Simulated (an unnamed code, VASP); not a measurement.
**SnS in VASP and in the unnamed code**

File INCAR:

```
ALGO = Normal ; EDIFF = 1E-6
ENCUT = 500 ; GGA = PE
GGA_COMPAT = False ; ISIF = 2
ISMEAR = 0 ; LASPH = True
LCHARG = False ; LREAL = False
LWAVE = False ; NBANDS = 50
NELM = 120 ; PREC = Accurate
SIGMA = 0.01
```

KPOINTS

```
k-points
0
Gamma
  4 8 6
```

The input POSCAR:

```
SnS
1.0
   11.4474432809      0.0000000000      0.0000000000
    0.0000000000      4.0222570959      0.0000000000
    0.0000000000      0.0000000000      4.4565668466
Sn S
4 4
Direct
    0.6215252388      0.2500000000      0.3694951673
    0.3784747612      0.7500000000      0.6305048327
    0.8784747612      0.7500000000      0.8694951673
    0.1215252388      0.2500000000      0.1305048327
    0.3498526910      0.2500000000      0.0226094849
    0.6501473090      0.7500000000      0.9773905151
    0.1501473090      0.7500000000      0.5226094849
    0.8498526910      0.2500000000      0.4773905151
```

Input for the unnamed code:

```yaml
crystal:
  lattice:
    - [11.4474430525, 0.0, 0.0]
    - [0.0, 4.0222570507, 0.0]
    - [0.0, 0.0, 4.4565669463]
  atoms:
    - { symbol: Sn, position: [0.6215252354, 0.25, 0.369495158] }
    - { symbol: Sn, position: [0.3784747646, 0.75, 0.630504842] }
    - { symbol: Sn, position: [0.8784747646, 0.75, 0.869495158] }
    - { symbol: Sn, position: [0.1215252354, 0.25, 0.130504842] }
    - { symbol: S, position: [0.3498526925, 0.25, 0.0226094816] }
    - { symbol: S, position: [0.6501473075, 0.75, 0.9773905184] }
    - { symbol: S, position: [0.1501473075, 0.75, 0.5226094816] }
    - { symbol: S, position: [0.8498526925, 0.25, 0.4773905184] }
basis:
  ecutwfc: 420
  xc_grid: 2
kpoints:
  mp_grid: { grid: [4, 8, 6] }
  band_path: { path: [VBM, CBM], npoints: 2 }
hamiltonian:
  xc: pbe
scf:
  occupations: { method: gaussian, width: 0.01 }
output:
  forces: true
  stress: true
  eigenvalues: true
```

Alike in both runs: task single point; functional PBE; k mesh 4 × 8 × 6; occupations gaussian, width 0.01 eV; no spin polarisation.

|  | VASP | unnamed code |
| --- | --- | --- |
| version | VASP 6.6.1 | unnamed code |
| potentials or method | VASP PAW PBE potentials, release 64 (Sn_d, S) | scalar-relativistic, plane waves, PAW |
| plane-wave cutoff (eV) | 500 | 420 |
| valence electrons in the cell | 80 | 80 |

|  | VASP | unnamed code | unnamed code less VASP |
| --- | --- | --- | --- |
| gap on the k mesh at the Fermi level (eV) | 1.05 | 1.05 | 0.000 |
| least direct gap on the mesh (eV) | 1.33 | 1.34 | +0.006 |
| pressure (GPa) | -0.1 | 0.0 | +0.05 |
| rms of the force components (eV/Å) | 0.005 | 0.001 | -0.0036 |

Atom by atom the forces differ by 0.004 eV/Å (rms over components).

Cost of the runs:

|  | VASP | unnamed code |
| --- | --- | --- |
| wall time | not given | 18 s |
| run on | 1 core | 4 threads |
| processor | Intel Xeon 8259CL | Intel Xeon 6975P-C (Granite Rapids) |
| launch command | `mpirun -np 1 vasp_std > vasp.out` | `dft run input.yaml --threads 4 --pin off --max-ram 10240MiB --backend cpu --events-out ev --progress --plain --runs-dir out` |

Each run was timed once on a host shared with other jobs, which can slow it. A run may also have computed things that aren't shown. The unnamed code was a development build. These times show the scale of the cost.
